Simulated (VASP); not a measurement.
# BeTe in VASP: further runs

BeTe is run at these levels: PBE; tasks: single point, relaxation of cell and atoms.

Program: VASP 6.6.1. These are calculated values, not measurements. Logs are shortened: lines on timing, memory, paths and dates and some standing lists are left out, and cuts for length are marked.

## Step 1: The cell of the first run

The structure is cubic, space group F-43m (No. 216). Conventional cell: a = 5.664 Å, b = 5.664 Å, c = 5.664 Å, α = 90.00°, β = 90.00°, γ = 90.00°. Be (site symmetry -43m) has 4 Te at 2.45 Å within 3.2 Å. Te (site symmetry -43m) has 4 Be at 2.45 Å within 3.2 Å.

## Step 2: Single point, PBE

INCAR

```
SYSTEM = BeTe
PREC = Accurate
ENCUT = 520
EDIFF = 1E-7
ISMEAR = 0
SIGMA = 0.02
LREAL = .FALSE.
LASPH = .TRUE.
NELM = 60
ALGO = Normal
ISIF = 2
LWAVE = .FALSE.
LCHARG = .FALSE.
GGA = PE
NBANDS = 11
```

KPOINTS

```
Automatic mesh
0
G
  8 8 8
  0 0 0
```

POSCAR

```
BeTe
1.0
    0.0000000000      2.8319684230      2.8319684230
    2.8319684230      0.0000000000      2.8319684230
    2.8319684230      2.8319684230      0.0000000000
Be Te
1 1
Direct
    0.0000000000      0.0000000000      0.0000000000
    0.7500000000      0.7500000000      0.7500000000
```

Potentials or basis: VASP PAW PBE potentials, release 64 (Be, Te).

Launch:

```bash
> cat potpaw_PBE.64/Be/POTCAR potpaw_PBE.64/Te/POTCAR > POTCAR
> mpirun -np 1 vasp_std > vasp.out
```

OUTCAR:

```text
SYSTEM = BeTe
   PREC = Accurate
   ENCUT = 520
   EDIFF = 1E-7
   ISMEAR = 0
   LREAL = .FALSE.
   LASPH = .TRUE.
   NELM = 60
   ISIF = 2
   GGA = PE

 ion  position               nearest neighbor table
   1  0.000  0.000  0.000-   2 2.45   2 2.45   2 2.45   2 2.45
   2  0.750  0.750  0.750-   1 2.45   1 2.45   1 2.45   1 2.45

  LATTYP: Found a face centered cubic cell.
 ALAT       =     5.6639368460

  Lattice vectors:

 A1 = (   0.0000000000,   2.8319684230,   2.8319684230)
 A2 = (   2.8319684230,   0.0000000000,   2.8319684230)
 A3 = (   2.8319684230,   2.8319684230,   0.0000000000)

Analysis of symmetry for initial positions (statically):
=====================================================================
 Subroutine PRICEL returns:
 Original cell was already a primitive cell.

 Routine SETGRP: Setting up the symmetry group for a
 face centered cubic supercell.

 Subroutine GETGRP returns: Found 24 space group operations
 (whereof 24 operations were pure point group operations)
 out of a pool of 48 trial point group operations.

The static configuration has the point symmetry T_d .

Analysis of symmetry for dynamics (positions and initial velocities):
=====================================================================
 Subroutine PRICEL returns:
 Original cell was already a primitive cell.

 Routine SETGRP: Setting up the symmetry group for a
 face centered cubic supercell.

 Subroutine GETGRP returns: Found 24 space group operations
 (whereof 24 operations were pure point group operations)
 out of a pool of 48 trial point group operations.

The dynamic configuration has the point symmetry T_d .

 Subroutine INISYM returns: Found 24 space group operations
 (whereof 24 operations are pure point group operations),
 and found     1 'primitive' translations

----------------------------------------------------------------------------------------

                                     Primitive cell

  volume of cell :      45.4250

  direct lattice vectors                    reciprocal lattice vectors
     0.000000000  2.831968423  2.831968423    -0.176555641  0.176555641  0.176555641
     2.831968423  0.000000000  2.831968423     0.176555641 -0.176555641  0.176555641
     2.831968423  2.831968423  0.000000000     0.176555641  0.176555641 -0.176555641

  length of vectors
     4.005008152  4.005008152  4.005008152     0.305803340  0.305803340  0.305803340

  position of ions in fractional coordinates (direct lattice)
     0.000000000  0.000000000  0.000000000
     0.750000000  0.750000000  0.750000000

  ion indices of the primitive-cell ions
   primitive index   ion index
                 1           1
                 2           2

----------------------------------------------------------------------------------------

 KPOINTS: Automatic mesh

Automatic generation of k-mesh.
 Grid dimensions read from file:
 generate k-points for:    8    8    8

 Generating k-lattice:

  Cartesian coordinates                     Fractional coordinates (reciprocal lattice)
    -0.022069455  0.022069455  0.022069455     0.125000000  0.000000000  0.000000000
     0.022069455 -0.022069455  0.022069455     0.000000000  0.125000000  0.000000000
     0.022069455  0.022069455 -0.022069455     0.000000000  0.000000000  0.125000000

  Length of vectors
     0.038225418  0.038225418  0.038225418

  Shift w.r.t. Gamma in fractional coordinates (k-lattice)
     0.000000000  0.000000000  0.000000000

 Subroutine IBZKPT returns following result:
 ===========================================

 Found     29 irreducible k-points:

 Following reciprocal coordinates:
            Coordinates               Weight
  0.000000  0.000000  0.000000      1.000000
  0.125000  0.000000  0.000000      8.000000
  0.250000  0.000000  0.000000      8.000000
  0.375000  0.000000  0.000000      8.000000
  0.500000  0.000000  0.000000      4.000000
  0.125000  0.125000  0.000000      6.000000
[... 16 lines left out ...]
  0.500000  0.250000  0.125000     48.000000
 -0.375000  0.250000  0.125000     24.000000
 [... further k-points ...]
   k-points           NKPTS =     29   k-points in BZ     NKDIM =     29   number of bands    NBANDS=     11
   number of dos      NEDOS =    301   number of ions     NIONS =      2
   total plane-waves  NPLWV =  27000
   dimension x,y,z NGX =    30 NGY =   30 NGZ =   30
   dimension x,y,z NGXF=    60 NGYF=   60 NGZF=   60
   ions per type =               1   1
   NGX,Y,Z   is equivalent  to a cutoff of  12.45, 12.45, 12.45 a.u.
   NGXF,Y,Z  is equivalent  to a cutoff of  24.91, 24.91, 24.91 a.u.
 SYSTEM =  BeTe
   PREC   = accura    normal or accurate (medium, high low for compatibility)
   ISTART =      0    job   : 0-new  1-cont  2-samecut
   ICHARG =      2    charge: 1-file 2-atom 10-const
   ISPIN  =      1    spin polarized calculation?
   LNONCOLLINEAR =      F non collinear calculations
   LSORBIT =      F    spin-orbit coupling
   LASPH  =      T    aspherical Exc in radial PAW
   ENCUT  =  520.0 eV  38.22 Ry    6.18 a.u.   7.45  7.45  7.45*2*pi/ulx,y,z
   NELM   =     60;   NELMIN=  2; NELMDL= -5     # of ELM steps
   EDIFF  = 0.1E-06   stopping-criterion for ELM
   LREAL  =      F    real-space projection
   EDIFFG = 0.1E-05   stopping-criterion for IOM
   NSW    =      0    number of steps for IOM
   IBRION =     -1    ionic relax: 0-MD 1-quasi-New 2-CG
   NFREE  =      0    steps in history (QN), initial steepest desc. (CG)
   ISIF   =      2    stress and relaxation
   ISYM   =      2    0-nonsym 1-usesym 2-fastsym
   POTIM  = 0.5000    time-step for ionic-motion
   TEBEG  =    0.0;   TEEND  =   0.0 temperature during run
   PSTRESS=    0.0 pullay stress
   NELECT =       8.0000    total number of electrons
   NUPDOWN=      -1.0000    fix difference up-down
   EMIN   =  10.00;   EMAX   =-10.00  energy-range for DOS
   EFERMI =   0.00;   METHOD = LEGACY
   ISMEAR =     0;   SIGMA  =   0.02  broadening in eV -4-tet -1-fermi 0-gaus
   EFERMI_NEDOS =   21; number of points for ismear=-14 and -15
   IALGO  =     38    algorithm
   IMIX   =      4    mixing-type and parameters
     AMIX     =   0.40;   BMIX     =  1.00
     AMIX_MAG =   1.60;   BMIX_MAG =  1.00
  volume/ion in A,a.u.               =      22.71       153.27
  Fermi-wavevector in a.u.,A,eV,Ry     =   0.917642  1.734091 11.457005  0.842066
  Thomas-Fermi vector in A             =   2.042633
   LORBIT       =      0    0 simple, 1 ext, 2 COOP (PROOUT), +10 PAW based schemes
   GGA     = PE    functional components
   LHFCALC =     F    Hartree Fock is set to
   AEXX    =    0.0000 exact exchange contribution
   IVDW    =     0    specifies the selected vdW correction
   LEPSILON=     F    determine dielectric tensor
   LRPA    =     F    only Hartree local field effects (RPA)
 non-spin polarized calculation
 Gauss-broadening in eV      SIGMA  =   0.02
  energy-cutoff  :      520.00
  volume of cell :       45.43
 maximum number of plane-waves:      1243
 NGX is ok and might be reduce to    30
   NGX = 15   NGY = 15   NGZ = 15

 number of electron       8.0000000 magnetization

 Free energy of the ion-electron system (eV)
  ---------------------------------------------------
  ext. energy  EPLUGINS =         0.00000000
  ---------------------------------------------------
  free energy    TOTEN  =        -7.62446539 eV

  energy without entropy =       -7.62446539  energy(sigma->0) =       -7.62446539

 E-fermi :   5.0305     XC(G=0):  -8.9888

 val. band max:        4.9078723282   @ k =   0.0000   0.0000   0.0000
 cond. band min:       6.9226044294   @ k =   0.5000   0.5000   0.0000
 fundamental gap:      2.0147321013
 Fermi energy:         5.0305188043

 k-point     1 :       0.0000    0.0000    0.0000
  band No.  band energies     occupation
      1      -7.2785      2.00000
      2       4.9079      2.00000
      3       4.9079      2.00000
      4       4.9079      2.00000
      5       8.5314      0.00000
      6       8.5314      0.00000
      7       8.5314      0.00000
      8       8.6060      0.00000
      9      13.1991      0.00000
     10      15.1171      0.00000
     11      15.1171      0.00000

 k-point     2 :       0.1250    0.0000    0.0000
  band No.  band energies     occupation
      1      -7.1345      2.00000
      2       3.6150      2.00000
      3       4.6799      2.00000
      4       4.6799      2.00000
      5       8.4160      0.00000
      6       8.8665      0.00000
      7       8.8665      0.00000
      8       9.9192      0.00000
      9      13.6248      0.00000
     10      14.2102      0.00000
     11      14.2102      0.00000

 k-point     3 :       0.2500    0.0000    0.0000
  band No.  band energies     occupation
      1      -6.7381      2.00000
      2       1.6466      2.00000
      3       4.2523      2.00000
      4       4.2523      2.00000
      5       8.1836      0.00000
      6       9.3897      0.00000
      7       9.3897      0.00000
      8      11.8509      0.00000
      9      13.9344      0.00000
     10      13.9344      0.00000
     11      13.9405      0.00000

 k-point     4 :       0.3750    0.0000    0.0000
  band No.  band energies     occupation
      1      -6.2362      2.00000
      2       0.0958      2.00000
      3       3.9222      2.00000
      4       3.9222      2.00000
      5       8.0030      0.00000
      6       9.5305      0.00000
      7       9.5305      0.00000
      8      12.7502      0.00000
      9      14.5915      0.00000
     10      14.9537      0.00000
     11      14.9537      0.00000
[... 239 lines left out ...]
 k-point    22 :       0.3750    0.2500    0.1250
  band No.  band energies     occupation
      1      -6.4109      2.00000
      2       1.3918      2.00000
      3       2.7136      2.00000
      4       3.7117      2.00000
      5       8.5086      0.00000
      6       9.6978      0.00000
      7      10.3093      0.00000
      8      11.1499      0.00000
      9      13.9020      0.00000
     10      15.4239      0.00000
     11      15.9597      0.00000

 k-point    23 :       0.5000    0.2500    0.1250
  band No.  band energies     occupation
      1      -5.9663      2.00000
      2       0.3655      2.00000
      3       2.1828      2.00000
      4       3.2684      2.00000
      5       8.9398      0.00000
      6       9.5768      0.00000
      7      10.7964      0.00000
      8      11.7819      0.00000
      9      14.7084      0.00000
     10      15.1659      0.00000
     11      17.0841      0.00000

 k-point    24 :      -0.3750    0.2500    0.1250
  band No.  band energies     occupation
      1      -5.7435      2.00000
      2      -0.1139      2.00000
      3       2.0726      2.00000
      4       3.0517      2.00000
      5       9.0905      0.00000
      6       9.2979      0.00000
      7      11.5215      0.00000
      8      12.6037      0.00000
      9      13.3826      0.00000
     10      16.4253      0.00000
     11      16.7634      0.00000

 [... further k-points ...]
[... 5 lines left out ...]
  --------------------------------------------------------------------------------------
  -------------------------------------------------------------------------------------
  Total        0.0378776      0.0378776      0.0378776     -0.0000000      0.0000000     -0.0000000
  in kB        1.3359735      1.3359735      1.3359735     -0.0000000      0.0000000     -0.0000000
  external PRESSURE =       1.3359735 kB  Pullay stress =       0.0000000 kB

 VOLUME and BASIS-vectors are now :
 -----------------------------------------------------------------------------
  energy-cutoff  :      520.00
  volume of cell :       45.43
      direct lattice vectors                 reciprocal lattice vectors
     0.000000000  2.831968423  2.831968423    -0.176555641  0.176555641  0.176555641
     2.831968423  0.000000000  2.831968423     0.176555641 -0.176555641  0.176555641
     2.831968423  2.831968423  0.000000000     0.176555641  0.176555641 -0.176555641

 POSITION                                       TOTAL-FORCE (eV/Angst)
 -----------------------------------------------------------------------------------
      0.00000      0.00000      0.00000         0.000000      0.000000      0.000000
      4.24795      4.24795      4.24795        -0.000000     -0.000000     -0.000000
 -----------------------------------------------------------------------------------
    total drift:                               -0.000000     -0.000000     -0.000000

  FREE ENERGIE OF THE ION-ELECTRON SYSTEM (eV)
  ---------------------------------------------------
  free  energy   TOTEN  =        -7.6244653893 eV

  energy  without entropy=       -7.6244653893  energy(sigma->0) =       -7.62446539
```

It took 19 s on 1 thread of Intel Xeon 6975P-C, shared host; peak memory 0.17 GiB.

Results:

```yaml
Free_energy: -7.6245 eV
Pressure: 0.1 GPa
Band_gap_on_the_k_mesh: 2.01 eV, indirect (least direct gap 3.62 eV)
```

Caveat: spin-orbit coupling is left out, which moves the levels of the heavy elements. A k mesh can miss the band edges.

## Step 3: Relaxation of cell and atoms, PBE

This run uses another cell than the first one, of 21.25 Å³/atom, 0.936 times its volume.

INCAR

```
SYSTEM = BeTe
  PREC = Accurate
  ENCUT = 600
  EDIFF = 1E-6
  ISMEAR = 0
  SIGMA = 0.1
  LREAL = .FALSE.
  LASPH = .TRUE.
  NELM = 80
  ALGO = Normal
  ISIF = 3
  LWAVE = .FALSE.
  LCHARG = .FALSE.
  GGA = PE
  IBRION = 2
  NSW = 90
  EDIFFG = -0.04
```

KPOINTS

```
regular mesh
0
G
  6 6 6
  0 0 0
```

POSCAR

```
BeTe
1.0
    0.0000000000      2.7699999800      2.7699999800
    2.7699999800      0.0000000000      2.7699999800
    2.7699999800      2.7699999800      0.0000000000
Be Te
1 1
Direct
    0.0000000000      0.0000000000      0.0000000000
    0.2500000000      0.2500000000      0.2500000000
```

Potentials or basis: VASP PAW PBE potentials, release 64 (Be, Te).

Launch:

```bash
> cat potpaw_PBE.64/Be/POTCAR potpaw_PBE.64/Te/POTCAR > POTCAR
> mpirun -np 1 vasp_std > vasp.out
```

OUTCAR:

```text
SYSTEM = BeTe
   PREC = Accurate
   ENCUT = 600
   EDIFF = 1E-6
   ISMEAR = 0
   LREAL = .FALSE.
   LASPH = .TRUE.
   NELM = 80
   ISIF = 3
   GGA = PE
   IBRION = 2
   NSW = 90
   EDIFFG = -0.04

 ion  position               nearest neighbor table
   1  0.000  0.000  0.000-   2 2.40   2 2.40   2 2.40   2 2.40
   2  0.250  0.250  0.250-   1 2.40   1 2.40   1 2.40   1 2.40

  LATTYP: Found a face centered cubic cell.
 ALAT       =     5.5399999600

  Lattice vectors:

 A1 = (   0.0000000000,   2.7699999800,   2.7699999800)
 A2 = (   2.7699999800,   0.0000000000,   2.7699999800)
 A3 = (   2.7699999800,   2.7699999800,   0.0000000000)

[... 172 lines left out ...]
  --------------------------------------------------------------------------------------
  -------------------------------------------------------------------------------------
  Total        1.1942727      1.1942727      1.1942727      0.0000000     -0.0000000      0.0000000
  in kB       45.0137102     45.0137102     45.0137102      0.0000000     -0.0000000      0.0000000
  external PRESSURE =      45.0137102 kB  Pullay stress =       0.0000000 kB
[... 59 lines left out ...]
--------------------------------------- Ionic step        3  -------------------------------------------

 number of electron       8.0000000 magnetization

 Free energy of the ion-electron system (eV)
  ---------------------------------------------------
  ext. energy  EPLUGINS =         0.00000000
  ---------------------------------------------------
  free energy    TOTEN  =        -7.61886898 eV

  energy without entropy =       -7.61886898  energy(sigma->0) =       -7.61886898

 E-fermi :   5.3398     XC(G=0):  -8.9758

 val. band max:        4.8796142720   @ k =   0.0000   0.0000   0.0000
 cond. band min:       6.9001624997   @ k =   0.5000   0.5000   0.0000
 fundamental gap:      2.0205482278
 Fermi energy:         5.3397657823

 k-point     1 :       0.0000    0.0000    0.0000
  band No.  band energies     occupation
      1      -7.2884      2.00000
      2       4.8796      2.00000
      3       4.8796      2.00000
      4       4.8796      2.00000
      5       8.5038      0.00000
      6       8.5038      0.00000
      7       8.5038      0.00000
      8       8.5576      0.00000
[... 192 lines left out ...]
  FREE ENERGIE OF THE ION-ELECTRON SYSTEM (eV)
  ---------------------------------------------------
  free  energy   TOTEN  =        -7.6188689846 eV

  energy  without entropy=       -7.6188689846  energy(sigma->0) =       -7.61886898

 reached required accuracy - stopping structural energy minimisation
```

OSZICAR:

```text
N       E                     dE             d eps       ncg     rms          rms(c)
DAV:   1     0.218927331436E+02    0.21893E+02   -0.36925E+03   256   0.897E+02
DAV:   2    -0.707701160851E+01   -0.28970E+02   -0.28085E+02   384   0.106E+02
DAV:   3    -0.774816970440E+01   -0.67116E+00   -0.67116E+00   288   0.211E+01
[... 23 lines left out ...]
DAV:   2    -0.761990039529E+01    0.42277E-02   -0.96013E-03   256   0.552E-01    0.181E-01
DAV:   3    -0.761893403799E+01    0.96636E-03   -0.43417E-03   280   0.332E-01    0.879E-02
DAV:   4    -0.761889502415E+01    0.39014E-04   -0.10410E-04   280   0.767E-02    0.703E-02
DAV:   5    -0.761886966114E+01    0.25363E-04   -0.65946E-05   336   0.467E-02    0.127E-02
DAV:   6    -0.761886898460E+01    0.67655E-06   -0.30855E-06   256   0.108E-02
   3 F= -.76188690E+01 E0= -.76188690E+01  d E =-.404325E-01
```

Wall time 20 s (1 thread of Intel Xeon 6975P-C, shared host); peak memory 0.19 GiB.

What came out:

```
Free energy                            : -7.6189 eV
Relaxed volume                         : 22.78 Å³/atom
Relaxed cell                           : a = 4.009 Å, b = 4.009 Å, c = 4.009 Å, α = 60.00°, β = 60.00°, γ = 60.00°
Space group after relaxing (to 0.05 Å) : F-43m (No. 216)
Energy gained by relaxing              : 20.2 meV/atom
Ionic steps                            : 3
Pressure after relaxing                : 0.0 GPa
Band gap on the k mesh                 : 2.02 eV, indirect (least direct gap 3.62 eV)
```

The path:
| step | energy change (eV) | largest force (eV/Å) | pressure (GPa) | volume (Å³) |
| --- | --- | --- | --- | --- |
| 1 | 0.0000 | 0.0000 | 4.50 | 42.51 |
| 2 | -0.0384 | 0.0000 | -0.86 | 46.29 |
| 3 | -0.0404 | 0.0000 | 0.01 | 45.55 |

Final structure:
```
CELL_PARAMETERS angstrom
0.00000 2.83462 2.83462
2.83462 0.00000 2.83462
2.83462 2.83462 0.00000
ATOMIC_POSITIONS crystal
Be 0.00000 0.00000 0.00000
Te 0.25000 0.25000 0.25000
```

Levels at points of the mesh, in eV from the valence-band top:
| k point | band 1 | band 2 | band 3 | band 4 | band 5 | band 6 | band 7 | band 8 |
| --- | --- | --- | --- | --- | --- | --- | --- | --- |
| (0.00, 0.00, 0.00) | -12.17 | 0.00 | 0.00 | 0.00 | 3.62 | 3.62 | 3.62 | 3.68 |
| (0.50, 0.00, 0.00) | -10.87 | -5.42 | -1.10 | -1.10 | 3.02 | 4.60 | 4.60 | 7.82 |
| (0.50, 0.50, 0.00) | -10.40 | -5.01 | -2.57 | -2.57 | 2.02 | 2.69 | 9.58 | 9.58 |

Caveat: spin-orbit coupling is left out, which moves the levels of the heavy elements. PBE usually gives volumes a little too large and moduli too small.

[end of part 1 of 2]
